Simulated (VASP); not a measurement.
**CoO: elastic constants with PBEsol**

CoO:

```xyz
2
Lattice="0.0000 2.1315 2.1315 2.1315 0.0000 2.1315 2.1315 2.1315 0.0000" Properties=species:S:1:pos:R:3 pbc="T T T"
Co    0.0000    0.0000    0.0000
O     2.1315    2.1315    2.1315
```

- Program: VASP 6.6.1
- Task: elastic constants
- Functional: PBEsol
- Potentials or basis: VASP PAW PBE potentials, release 64 (Co, O)
- Cutoff: 600 eV
- k mesh: 8 × 8 × 8
- Occupations: fermi-dirac, width 0.05 eV
- Spin: collinear spin, ferromagnetic start
- Starting moments: [2.0, 0.0] μB
- Dipole correction: no
- Ions in elastic constants: relaxed
- Further INCAR settings: ALGO = Normal; EDIFF = 1e-08; IBRION = 6; POTIM = 0.015; NSW = 1; ISIF = 3

```yaml
Net_moment: 2.91 μB per cell
Site_moments: Co +2.55; O +0.31 μB
Valence_electrons_inside_the_program's_atomic_spheres: Co 7.80; O 4.95
Elastic_constants_C11_C12_C44: 148, 141, -15 GPa
Voigt_bulk_modulus: 143 GPa
Highest_phonon_frequency_at_Γ_LO-TO_splitting_left_out: 20 cm⁻¹
```

Phonon frequencies in cm⁻¹ (negative: imaginary):
| q point | frequencies |
| --- | --- |
| (0.000, 0.000, 0.000) | -2 -2 -2 20 20 20 |

Elastic tensor in Voigt notation (GPa, in the Cartesian axes of the cell as first typed):
```
148 141 141   0   0   0
141 148 141   0   0   0
141 141 148   0   0   0
  0   0   0 -15   0   0
  0   0   0   0 -15   0
  0   0   0   0   0 -15
```

Clamped-ion elastic tensor (GPa):
```
148 141 141   0   0   0
141 148 141   0   0   0
141 141 148   0   0   0
  0   0   0 -15   0   0
  0   0   0   0 -15   0
  0   0   0   0   0 -15
```

It took 21 min on 1 thread of Intel Xeon 8259CL, with other jobs on the host, peak memory 0.27 GiB.

Note on the elastic constants: the cell is under a tension of 11.8 GPa (a pressure of −11.8 GPa), the mean of the first three numbers on the first "in kB" line of OUTCAR. VASP's IBRION = 6 tables leave the pressure out of the nine constants of the upper-left block (C11, C12, …, C33). This is a convention, and it matters only for a stressed cell: the moduli and the test of stability need the slopes of stress against strain, which include it. So 11.8 GPa was taken from those nine, and the others, such as C44, are unchanged. That makes C11 148 GPa in place of 159, and the Voigt bulk modulus 143 GPa in place of 155.

Caveat: the cell is under stress, which shifts elastic constants; the elastic tensor has a negative eigenvalue, so either the cell is unstable as it stands or the mesh is too thin; the PAW data sets were made with another functional, which shifts forces and pressure a little; a cell with one magnetic atom can't hold antiferromagnetic order, which such compounds often take.
